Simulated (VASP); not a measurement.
Wanted: the native input for a VASP 6.6.1 run.

```yaml
Task: single point
Functional: PBE
Potentials_or_basis: VASP PAW PBE potentials, release 64 (Hf_pv, Os)
Cutoff: 520 eV
k_mesh: 12 × 12 × 12
Occupations: fermi-dirac, width 0.1 eV
Spin: no spin polarisation
Dipole_correction: no
k_mesh_for_the_DOS: 18 × 18 × 18
Occupations_for_the_DOS: tetrahedron
Further_INCAR_settings: ALGO = Normal; EDIFF = 1e-06
```

Crystal: HfOs.

```
Hf Os
1.0
     0.00000    2.45396    2.45396
     2.45396    0.00000    2.45396
     2.45396    2.45396    0.00000
Hf Os
1 1
Direct
  0.00000 0.00000 0.00000
  0.50000 0.50000 0.50000
```

These files were run (other wordings do the same):

POSCAR

```
HfOs
1.0
    0.0000000000      2.4539590000      2.4539590000
    2.4539590000      0.0000000000      2.4539590000
    2.4539590000      2.4539590000      0.0000000000
Hf Os
1 1
Direct
    0.0000000000      0.0000000000      0.0000000000
    0.5000000000      0.5000000000      0.5000000000
```

INCAR.step1

```
PREC     = Accurate       # precision mode
ENCUT    = 520            # plane-wave cutoff, eV
EDIFF    = 1E-6           # SCF threshold, eV
ISMEAR   = -1             # smearing method
SIGMA    = 0.1            # smearing width, eV
LREAL    = F              # projectors in reciprocal space
LASPH    = T              # aspherical terms in the spheres
NELM     = 120            # most SCF steps
ALGO     = Normal         # electronic algorithm
ISIF     = 2              # what is computed and relaxed
LWAVE    = F              # write WAVECAR
LCHARG   = T              # write CHGCAR
LMAXMIX  = 4              # l up to which the mixer works
GGA      = PE             # functional
NBANDS   = 16             # bands
GGA_COMPAT= F            
NEDOS    = 2001           # points of the DOS
LORBIT   = 11             # projections on sites
```

KPOINTS.step1

```
Automatic mesh
0
Gamma
  12 12 12
```

INCAR.step2

```
PREC     = Accurate       # precision mode
ENCUT    = 520            # plane-wave cutoff, eV
EDIFF    = 1E-6           # SCF threshold, eV
ISMEAR   = -5             # smearing method
SIGMA    = 0.1            # smearing width, eV
LREAL    = F              # projectors in reciprocal space
LASPH    = T              # aspherical terms in the spheres
NELM     = 120            # most SCF steps
ALGO     = Normal         # electronic algorithm
ISIF     = 2              # what is computed and relaxed
LWAVE    = F              # write WAVECAR
LCHARG   = F              # write CHGCAR
LMAXMIX  = 4              # l up to which the mixer works
GGA      = PE             # functional
LORBIT   = 10             # projections on sites
NEDOS    = 2001           # points of the DOS
ICHARG   = 11             # starting density
GGA_COMPAT= F
```

KPOINTS.step2

```
Automatic mesh
0
Gamma
  18 18 18
```

Potentials or basis: VASP PAW PBE potentials, release 64 (Hf_pv, Os).

Launch:

```console
$ cat potpaw_PBE.64/Hf_pv/POTCAR potpaw_PBE.64/Os/POTCAR > POTCAR
$ cp INCAR.step1 INCAR
$ cp KPOINTS.step1 KPOINTS
$ mpirun -np 1 vasp_std > vasp.out
$ cp INCAR.step2 INCAR
$ cp KPOINTS.step2 KPOINTS
$ mpirun -np 1 vasp_std > vasp.out
```

Results of the run:

```
Valence electrons inside the program's atomic spheres : Hf 9.37; Os 8.04
```

Wall time 59 s on 1 thread of Intel Xeon 8481C (shared host), peak memory 0.22 GiB.
